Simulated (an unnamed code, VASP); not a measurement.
## W: VASP beside the unnamed code

Contents of INCAR:

```
SYSTEM = W
PREC = Accurate
ENCUT = 500
EDIFF = 1E-7
ISMEAR = 0
SIGMA = 0.1
LREAL = .False.
LASPH = .True.
NELM = 120
ALGO = Normal
ISIF = 3
LWAVE = .False.
LCHARG = .False.
GGA = PE
IVDW = 12
IBRION = 2
NSW = 100
EDIFFG = -0.002
GGA_COMPAT = .False.
NELMIN = 4
```

File KPOINTS:

```
Automatic mesh
0
Gamma
  18 18 18
  0 0 0
```

Contents of POSCAR:

```
W
1.0
    0.0000000000      1.9958246225      1.9958246225
    1.9958246225      0.0000000000      1.9958246225
    1.9958246225      1.9958246225      0.0000000000
W
1
Direct
    0.0000000000      0.0000000000      0.0000000000
```

Input for the unnamed code:

```yaml
crystal:
  lattice:
    - [0.0, 1.9958246225, 1.9958246225]
    - [1.9958246225, 0.0, 1.9958246225]
    - [1.9958246225, 1.9958246225, 0.0]
  atoms:
    - { symbol: W, position: [0.0, 0.0, 0.0] }
basis:
  ecutwfc: 420
kpoints:
  mp_grid: { grid: [18, 18, 18] }
hamiltonian:
  xc: pbe
  dispersion: d3bj
  pseudopotentials: { kind: paw, paw: { folder: soft_1 } }
scf:
  occupations: { method: gaussian, width: 0.1 }
output:
  forces: true
  stress: true
  eigenvalues: true
relax:
  adjacent_minimum: "off"
  f_tol: 0.002
  max_steps: 80
  cell: { stress_tol: 0.02 }
```

Alike in both runs: task relaxation of cell and atoms; functional PBE; dispersion D3(BJ); k mesh 18 × 18 × 18; occupations gaussian, width 0.1 eV; no spin polarisation.

|  | VASP | unnamed code |
| --- | --- | --- |
| version | VASP 6.6.1 | unnamed code |
| potentials or method | VASP PAW PBE potentials, release 64 (W_sv) | scalar-relativistic, plane waves, PAW |
| plane-wave cutoff (eV) | 500 | 420 |
| valence electrons in the cell | 14 | 14 |

```csv
,VASP,unnamed code,unnamed code less VASP
"gap on the k mesh at the Fermi level, each at its own relaxed structure (eV)",none,none,-
relaxed volume (Å³/atom),16.09,16.06,-0.029
relaxed length of the cell vector where the two differ most in proportion (Å),2.834,2.832,-0.0017
```

A gap of «none» marks a metal or a gap that the smearing closes.

Spin-orbit coupling is off throughout.

Time and hardware:

|  | VASP | unnamed code |
| --- | --- | --- |
| wall time | not given | 5.6 s |
| run on | 1 core | 2 threads |
| processor | AMD EPYC (Zen 3) | Intel Xeon Platinum 8488C (Sapphire Rapids) |
| launch command | `mpirun -np 1 vasp_std > vasp.out` | `dft run input.yaml --threads 2 --pin off --max-ram 5120MiB --backend cpu --events-out ev --progress --plain --runs-dir out` |

Each run was timed once on a host shared with other jobs, which can slow it. The unnamed code's time covers its whole relaxation, of 5 steps. The unnamed code was a development build.
